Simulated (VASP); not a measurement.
The system is Ga2PN.

```
CELL_PARAMETERS angstrom
3.11670 0.00000 0.00000
0.00000 3.11670 0.00000
0.00000 0.00000 6.21740
ATOMIC_POSITIONS crystal
Ga 0.00000 0.00000 0.75795
Ga 0.00000 0.00000 0.24205
P 0.50000 0.50000 0.00000
N 0.50000 0.50000 0.50000
```

The cell was generated, and may not be a known phase.

* Program: VASP 6.6.1
* Task: relaxation of cell and atoms
* Functional: PBE
* Potentials or basis: VASP PAW PBE potentials, release 64 (Ga_d, P, N)
* Cutoff: 600 eV
* k mesh: 5 × 5 × 3
* Occupations: gaussian, width 0.15 eV
* Spin: no spin polarisation

At the start: pressure -6.1 GPa; volume 15.10 Å³/atom.

Q: Where does the relaxation end?

A: Over 10 steps the energy falls by 215.5 meV/atom and the volume is 13.35 Å³/atom (-11.6 %); space group P4/mmm (No. 123, to 0.1 Å) before and after.

The path:
| step | energy change (eV) | largest force (eV/Å) | pressure (GPa) | volume (Å³) |
| --- | --- | --- | --- | --- |
| 1 | 0.0000 | 2.0570 | -6.05 | 60.39 |
| 2 | -0.5124 | 1.5751 | -2.06 | 55.54 |
| 3 | -0.7095 | 0.9902 | 4.70 | 51.27 |
| 4 | -0.7126 | 0.9032 | 6.40 | 50.49 |
| 5 | -0.8566 | 0.0177 | 0.61 | 53.08 |
| 6 | -0.8568 | 0.0319 | 0.41 | 53.20 |
| 7 | -0.8568 | 0.0075 | 0.52 | 53.14 |
| 8 | -0.8607 | 0.0958 | -0.30 | 53.56 |
| 9 | -0.8607 | 0.0986 | -0.34 | 53.57 |
| 10 | -0.8620 | 0.0755 | -0.02 | 53.41 |

Final structure:
```yaml
crystal:
  lattice:
    - [2.93588, 0.00000, 0.00000]
    - [0.00000, 2.93588, 0.00000]
    - [0.00000, 0.00000, 6.19644]
  atoms:
    - { symbol: Ga, position: [0.00000, 0.00000, 0.70642] }
    - { symbol: Ga, position: [0.00000, 0.00000, 0.29358] }
    - { symbol: P, position: [0.50000, 0.50000, 0.00000] }
    - { symbol: N, position: [0.50000, 0.50000, 0.50000] }
```

Caveat: the k points lie up to 0.43 Å⁻¹ apart in the final cell, too coarse for converged energies and pressures of a metal; the relaxation stopped at a loose force limit of 0.08 eV/Å, so its end isn't a converged minimum.

Time and hardware: the PBE cell relaxation behind this (4 atoms in its input) took 4.1 min of wall time on one MPI rank of Intel Xeon 8481C. The command was `mpirun -np 1 vasp_std > vasp.out`. The host was shared with other jobs, which can slow a run.
